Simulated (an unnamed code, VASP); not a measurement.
# Two plane-wave programs on AgCl

The input INCAR:

```
SYSTEM = AgCl
PREC = Accurate
ENCUT = 520
EDIFF = 1E-6
ISMEAR = -1
SIGMA = 0.02
LREAL = .FALSE.
LASPH = .TRUE.
NELM = 100
ALGO = Normal
ISIF = 2
LWAVE = .FALSE.
LCHARG = .FALSE.
GGA = PE
NBANDS = 26
```

The input KPOINTS:

```
Automatic mesh
0
G
  6 6 6
  0 0 0
```

POSCAR

```
AgCl
1.0
    3.9166762195      0.0000000000      0.1936458359
    0.0000000000      3.7981194587      0.0000000000
   -0.2730111633      0.0000000000      5.5375273353
Ag Cl
2 2
Direct
    0.2500548767      0.2500000000      0.2500031849
    0.7499451233      0.7500000000      0.7499968151
    0.7500376899      0.7500000000      0.2499964645
    0.2499623101      0.2500000000      0.7500035355
```

Input for the unnamed code:

```yaml
crystal:
  lattice:
    - [3.9166762195, 0.0, 0.1936458359]
    - [0.0, 3.7981194587, 0.0]
    - [-0.2730111633, 0.0, 5.5375273353]
  atoms:
    - { symbol: Ag, position: [0.2500548767, 0.25, 0.2500031849] }
    - { symbol: Ag, position: [0.7499451233, 0.75, 0.7499968151] }
    - { symbol: Cl, position: [0.7500376899, 0.75, 0.2499964645] }
    - { symbol: Cl, position: [0.2499623101, 0.25, 0.7500035355] }
kpoints:
  mp_grid: { grid: [6, 6, 6] }
  band_path:
    path:
      - [0.0, 0.0, 0.0]
      - [0.5000136275, 0.4999863725, 9.82862e-05]
      - [0.5000136275, 0.4999863725, 0.5000982814]
      - [0.5000136275, 0.0, 0.5000982814]
      - [0.24988252, 0.0, 1.000049109]
      - [0.7501447351, 0.0, 0.0001474537]
      - [0.7501447351, 0.2498688992, 0.0001474537]
      - [0.24988252, 0.2498688992, 1.000049109]
      - [0.0, 0.5, 0.5]
    npoints: 1
hamiltonian:
  xc: pbe
scf:
  occupations: { method: fermi_dirac, width: 0.02 }
  n_extra_bands: 5
output:
  forces: true
  stress: true
  eigenvalues: true
```

Change from the starting cell: uniaxial_y strain -3.1%.

Alike in both runs: task single point; functional PBE; k mesh 6 × 6 × 6; occupations fermi-dirac, width 0.02 eV; no spin polarisation.

|  | VASP | unnamed code |
| --- | --- | --- |
| version | VASP 6.6.1 | unnamed code |
| potentials or method | VASP PAW PBE potentials, release 64 (Ag, Cl) | plane waves, PAW |
| plane-wave cutoff (eV) | 520 | 420 |
| valence electrons in the cell | 36 | 52 |

```csv
,VASP,unnamed code,unnamed code less VASP
gap on the k mesh at the Fermi level (eV),0.82,0.82,+0.003
pressure (GPa),3.2,3.4,+0.15
"traceless stress, the component that is largest in VASP (GPa)",-0.38,-0.39,-0.008
```

VASP's potentials hold 36 valence electrons a cell and the unnamed code's 52, so a difference there can come from the potentials and not from the codes.

How long it took:

|  | unnamed code | VASP |
| --- | --- | --- |
| wall time | 5.4 s | not given |
| run on | 4 threads | 1 core |
| processor | Arm Neoverse N1 | Intel Xeon 6975P-C (Granite Rapids) |
| launch command | `dft run input.yaml --threads 4 --pin off --max-ram 3686MiB --backend cpu --events-out ev --progress --plain --runs-dir out` | `mpirun -np 1 vasp_std > vasp.out` |

Each time is that of a single run on a shared host, so it is rough. A time includes anything else that the run computed. The unnamed code was a development build.
